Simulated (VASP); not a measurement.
Set up this calculation in VASP 6.6.1, as the native input.

```
Task                   : single point
Functional             : PBEsol
Potentials or basis    : VASP PAW PBE potentials, release 64 (Al, Fe)
Cutoff                 : 600 eV
k mesh                 : 5 × 5 × 5
Occupations            : fermi-dirac, width 0.1 eV
Spin                   : collinear spin, ferromagnetic start
Starting moments       : [0.0, 2.4, 2.4, 2.4] μB
Dipole correction      : no
Further INCAR settings : ALGO = Normal; EDIFF = 1e-06; NBANDS = 26
```

The structure of AlFe3 lies in POSCAR:

```
AlFe3
1.0
    3.6392910000      0.0000000000      0.0000000000
    0.0000000000      3.6392910000      0.0000000000
    0.0000000000      0.0000000000      3.6392910000
Al Fe
1 3
Direct
    0.0000000000      0.0000000000      0.0000000000
    0.0000000000      0.5000000000      0.5000000000
    0.5000000000      0.0000000000      0.5000000000
    0.5000000000      0.5000000000      0.0000000000
```

One way to write it, as run:

INCAR

```
PREC = Accurate ; ENCUT = 600
EDIFF = 1E-6 ; ISMEAR = -1
SIGMA = 0.1 ; LREAL = False
LASPH = True ; NELM = 200
ALGO = Normal ; ISIF = 2
LWAVE = False ; LCHARG = True
ISPIN = 2 ; MAGMOM = 0 2.4 2.4 2.4
LORBIT = 11 ; LMAXMIX = 4
GGA = PS ; LELF = True
LVHAR = True ; NBANDS = 26
GGA_COMPAT = False
```

KPOINTS

```
Automatic mesh
0
Gamma
  5 5 5
```

Potentials or basis: VASP PAW PBE potentials, release 64 (Al, Fe).

Run with:

```sh
$ cat potpaw_PBE.64/Al/POTCAR potpaw_PBE.64/Fe/POTCAR > POTCAR
$ mpirun -np 1 vasp_std > vasp.out
```

It gave:

The pressure is -6.3 GPa. The net moment is 6.70 μB per cell. The site moments are Al -0.07; Fe +2.26 μB and the valence electrons inside the program's atomic spheres are Al 0.84; Fe 7.24.

Caveat: the cell stands under tension; the PAW data sets were made with another functional, which shifts forces and pressure a little.

Run time: 46 s on 1 thread of Intel Xeon 8481C (shared host), peak memory 0.19 GiB.
